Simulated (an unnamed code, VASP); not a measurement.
KF: VASP beside the unnamed code

```
CELL_PARAMETERS angstrom
4.48472 0.00000 0.00000
-2.24236 3.88388 0.00000
0.00000 0.00000 5.27170
ATOMIC_POSITIONS crystal
K 0.33333 0.66667 0.25000
K 0.66667 0.33333 0.75000
F 0.66667 0.33333 0.25000
F 0.33333 0.66667 0.75000
```

Alike in both runs: task single point; functional PBE0; k mesh 6 × 6 × 4; no spin polarisation.

```csv
,VASP,unnamed code
version,VASP 6.6.1,unnamed code
potentials or method,"VASP PAW PBE potentials, release 64 (K_sv, F)","plane waves, PAW"
plane-wave cutoff (eV),520,420
occupations,"gaussian, width 0.01 eV",fixed
valence electrons in the cell,32,32
```

|  | VASP | unnamed code | unnamed code less VASP |
| --- | --- | --- | --- |
| gap on the k mesh at the Fermi level (eV) | 8.03 | 8.05 | +0.015 |
| pressure (GPa) | 0.7 | 0.6 | -0.10 |
| traceless stress, the component that is largest in VASP (GPa) | 0.17 | 0.15 | -0.018 |

The unnamed code's warnings: stress exchange threshold loose, stress scf threshold loose.
